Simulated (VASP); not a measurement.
# MgF2 (Pa-3) in VASP: single point with LDA

Aim: the single point of MgF2 with LDA.

All numbers are computed with VASP 6.6.1; they aren't measurements. Logs are shortened: lines on timing, memory, paths and dates and some standing lists are left out, and cuts for length are marked.

### 1 The cell of the first run

Symmetry: Pa-3, No. 205, cubic system. The conventional cell has a = 4.870 Å, b = 4.870 Å, c = 4.870 Å, α = 90.00°, β = 90.00°, γ = 90.00°. Within 2.6 Å of Mg (site symmetry -3) lie 6 F at 1.99 Å. Within 2.7 Å of F (site symmetry 3) lie 3 Mg at 1.99 Å and 7 F at 2.59 to 2.68 Å.

### 2 Single point, LDA

The input, INCAR:

```
ALGO = Normal
EDIFF = 1E-6
ENCUT = 750
GGA_COMPAT = F
ISIF = 2
ISMEAR = 0
LASPH = T
LCHARG = F
LREAL = F
LWAVE = F
NBANDS = 60
NELM = 120
PREC = Accurate
SIGMA = 0.1
```

The input, KPOINTS:

```
k-points
0
Gamma
  4 4 4
```

The input, POSCAR:

```
MgF2
1.0
    4.8697241309      0.0000000000      0.0000000000
    0.0000000000      4.8697241309      0.0000000000
    0.0000000000      0.0000000000      4.8697241309
Mg F
4 8
Direct
    0.0000000000      0.5000000000      0.5000000000
    0.5000000000      0.5000000000      0.0000000000
    0.5000000000      0.0000000000      0.5000000000
    0.0000000000      0.0000000000      0.0000000000
    0.3409007804      0.1590992196      0.8409007804
    0.1590992196      0.8409007804      0.3409007804
    0.8409007804      0.3409007804      0.1590992196
    0.6590992196      0.6590992196      0.6590992196
    0.3409007804      0.3409007804      0.3409007804
    0.1590992196      0.6590992196      0.8409007804
    0.8409007804      0.1590992196      0.6590992196
    0.6590992196      0.8409007804      0.1590992196
```

Potentials or basis: VASP PAW LDA potentials, release 64 (Mg_sv, F).

Launch:

```console
$ cat potpaw_LDA.64/Mg_sv/POTCAR potpaw_LDA.64/F/POTCAR > POTCAR
$ mpirun -np 1 vasp_std > vasp.out
```

OUTCAR:

```text
EDIFF = 1E-6
   ENCUT = 750
   ISIF = 2
   ISMEAR = 0
   LASPH = T
   LREAL = F
   NELM = 120
   PREC = Accurate

 ion  position               nearest neighbor table
   1  0.000  0.500  0.500-   6 1.99   7 1.99   8 1.99   9 1.99  10 1.99  11 1.99
   2  0.500  0.500  0.000-   5 1.99   7 1.99   8 1.99   9 1.99  10 1.99  12 1.99
   3  0.500  0.000  0.500-   5 1.99   6 1.99   8 1.99   9 1.99  11 1.99  12 1.99
   4  0.000  0.000  0.000-   5 1.99   6 1.99   7 1.99  10 1.99  11 1.99  12 1.99
   5  0.341  0.159  0.841-   2 1.99   3 1.99   4 1.99
   6  0.159  0.841  0.341-   1 1.99   3 1.99   4 1.99
   7  0.841  0.341  0.159-   1 1.99   2 1.99   4 1.99
   8  0.659  0.659  0.659-   1 1.99   2 1.99   3 1.99
   9  0.341  0.341  0.341-   1 1.99   2 1.99   3 1.99
  10  0.159  0.659  0.841-   1 1.99   2 1.99   4 1.99
  11  0.841  0.159  0.659-   1 1.99   3 1.99   4 1.99
  12  0.659  0.841  0.159-   2 1.99   3 1.99   4 1.99

  LATTYP: Found a simple cubic cell.
 ALAT       =     4.8697241309

  Lattice vectors:

 A1 = (   4.8697241309,   0.0000000000,   0.0000000000)
 A2 = (   0.0000000000,   4.8697241309,   0.0000000000)
 A3 = (   0.0000000000,   0.0000000000,   4.8697241309)

Analysis of symmetry for initial positions (statically):
=====================================================================
 Subroutine PRICEL returns:
 Original cell was already a primitive cell.

 Routine SETGRP: Setting up the symmetry group for a
 simple cubic supercell.

 Subroutine GETGRP returns: Found 24 space group operations
 (whereof  6 operations were pure point group operations)
 out of a pool of 48 trial point group operations.

The static configuration has the point symmetry S_6 .
 The point group associated with its full space group is T_h .

Analysis of symmetry for dynamics (positions and initial velocities):
=====================================================================
 Subroutine PRICEL returns:
 Original cell was already a primitive cell.

 Routine SETGRP: Setting up the symmetry group for a
 simple cubic supercell.

 Subroutine GETGRP returns: Found 24 space group operations
 (whereof  6 operations were pure point group operations)
 out of a pool of 48 trial point group operations.

The dynamic configuration has the point symmetry S_6 .
 The point group associated with its full space group is T_h .

 Subroutine INISYM returns: Found 24 space group operations
[... 113 lines left out ...]
   PSTRESS=    0.0 pullay stress
   NELECT =      96.0000    total number of electrons
   NUPDOWN=      -1.0000    fix difference up-down
   EMIN   =  10.00;   EMAX   =-10.00  energy-range for DOS
   EFERMI =   0.00;   METHOD = LEGACY
   ISMEAR =     0;   SIGMA  =   0.10  broadening in eV -4-tet -1-fermi 0-gaus
   EFERMI_NEDOS =   21; number of points for ismear=-14 and -15
   IALGO  =     38    algorithm
   IMIX   =      4    mixing-type and parameters
     AMIX     =   0.40;   BMIX     =  1.00
     AMIX_MAG =   1.60;   BMIX_MAG =  1.00
  volume/ion in A,a.u.               =       9.62        64.94
  Fermi-wavevector in a.u.,A,eV,Ry     =   1.539315  2.908884 32.238885  2.369491
  Thomas-Fermi vector in A             =   2.645560
   LORBIT       =      0    0 simple, 1 ext, 2 COOP (PROOUT), +10 PAW based schemes
   GGA     = CA    functional components
   LHFCALC =     F    Hartree Fock is set to
   AEXX    =    0.0000 exact exchange contribution
   IVDW    =     0    specifies the selected vdW correction
   LEPSILON=     F    determine dielectric tensor
   LRPA    =     F    only Hartree local field effects (RPA)
 non-spin polarized calculation
 Gauss-broadening in eV      SIGMA  =   0.10
  energy-cutoff  :      750.00
  volume of cell :      115.48
 maximum number of plane-waves:      5449
 NGX is ok and might be reduce to    48
   NGX = 21   NGY = 21   NGZ = 21

 number of electron      96.0000051 magnetization

 Free energy of the ion-electron system (eV)
  ---------------------------------------------------
  ext. energy  EPLUGINS =         0.00000000
  ---------------------------------------------------
  free energy    TOTEN  =       -68.66506396 eV

  energy without entropy =      -68.66506396  energy(sigma->0) =      -68.66506396

 E-fermi :  -0.0164     XC(G=0): -11.4100

 val. band max:       -0.7119875196   @ k =   0.0000   0.0000   0.0000
 cond. band min:       6.3635479846   @ k =   0.0000   0.0000   0.0000
 fundamental gap:      7.0755355042
 Fermi energy:        -0.0164365248

 k-point     1 :       0.0000    0.0000    0.0000
  band No.  band energies     occupation
      1     -70.5751      2.00000
      2     -70.5732      2.00000
      3     -70.5732      2.00000
      4     -70.5732      2.00000
      5     -38.1140      2.00000
      6     -38.1120      2.00000
[... 682 lines left out ...]
     59      14.9438      0.00000
     60      14.9438      0.00000

------------------------ aborting loop because EDIFF is reached ----------------------------------------

  FORCE on cell =-STRESS in cart. coord.  units (eV):
  Direction    XX          YY          ZZ          XY          YZ          ZX
  --------------------------------------------------------------------------------------
  -------------------------------------------------------------------------------------
  Total       -0.2063402     -0.2063402     -0.2063402      0.0000000      0.0000000     -0.0000000
  in kB       -2.8627361     -2.8627361     -2.8627361      0.0000000      0.0000000     -0.0000000
  external PRESSURE =      -2.8627361 kB  Pullay stress =       0.0000000 kB

 VOLUME and BASIS-vectors are now :
 -----------------------------------------------------------------------------
  energy-cutoff  :      750.00
  volume of cell :      115.48
      direct lattice vectors                 reciprocal lattice vectors
     4.869724131  0.000000000  0.000000000     0.205350441  0.000000000  0.000000000
     0.000000000  4.869724131  0.000000000     0.000000000  0.205350441  0.000000000
     0.000000000  0.000000000  4.869724131     0.000000000  0.000000000  0.205350441

 POSITION                                       TOTAL-FORCE (eV/Angst)
 -----------------------------------------------------------------------------------
      0.00000      2.43486      2.43486         0.000000      0.000000     -0.000000
      2.43486      2.43486      0.00000         0.000000      0.000000     -0.000000
      2.43486      0.00000      2.43486         0.000000      0.000000     -0.000000
      0.00000      0.00000      0.00000         0.000000      0.000000     -0.000000
      1.66009      0.77477      4.09495         0.002173     -0.002173      0.002173
      0.77477      4.09495      1.66009        -0.002173      0.002173      0.002173
      4.09495      1.66009      0.77477         0.002173      0.002173     -0.002173
      3.20963      3.20963      3.20963        -0.002173     -0.002173     -0.002173
      1.66009      1.66009      1.66009         0.002173      0.002173      0.002173
      0.77477      3.20963      4.09495        -0.002173     -0.002173      0.002173
      4.09495      0.77477      3.20963         0.002173     -0.002173     -0.002173
      3.20963      4.09495      0.77477        -0.002173      0.002173     -0.002173
 -----------------------------------------------------------------------------------
    total drift:                               -0.000000      0.000000     -0.000000

  FREE ENERGIE OF THE ION-ELECTRON SYSTEM (eV)
  ---------------------------------------------------
  free  energy   TOTEN  =       -68.6650639632 eV

  energy  without entropy=      -68.6650639632  energy(sigma->0) =      -68.66506396
```

stdout:

```text
POSCAR found type information on POSCAR MgF
 POSCAR found :  2 types and      12 ions
 scaLAPACK will be used
 LDA part: xc-table for (Slater(with rela. corr.)+CA(PZ))
 , standard interpolation
 POSCAR, INCAR and KPOINTS ok, starting setup
 FFT: planning ... GRIDC
 FFT: planning ... GRID_SOFT
 FFT: planning ... GRID
 WAVECAR not read
 entering main loop
```

Run time: 3.7 min. Hardware: 1 thread of Intel Xeon Platinum 8259CL at 2.50GHz (Skylake/Cascade Lake), shared host; peak memory 0.29 GiB.

What came out:

```
Free energy            : -68.6651 eV
Pressure               : -0.3 GPa
Largest force          : 0.004 eV/Å
Band gap on the k mesh : 7.08 eV
```

Forces in eV/Å, atoms in the order of the input:
```
Mg   0.000  0.000  0.000
Mg   0.000  0.000  0.000
Mg   0.000  0.000  0.000
Mg   0.000  0.000  0.000
F    0.002 -0.002  0.002
F   -0.002  0.002  0.002
F    0.002  0.002 -0.002
F   -0.002 -0.002 -0.002
F    0.002  0.002  0.002
F   -0.002 -0.002  0.002
F    0.002 -0.002 -0.002
F   -0.002  0.002 -0.002
```
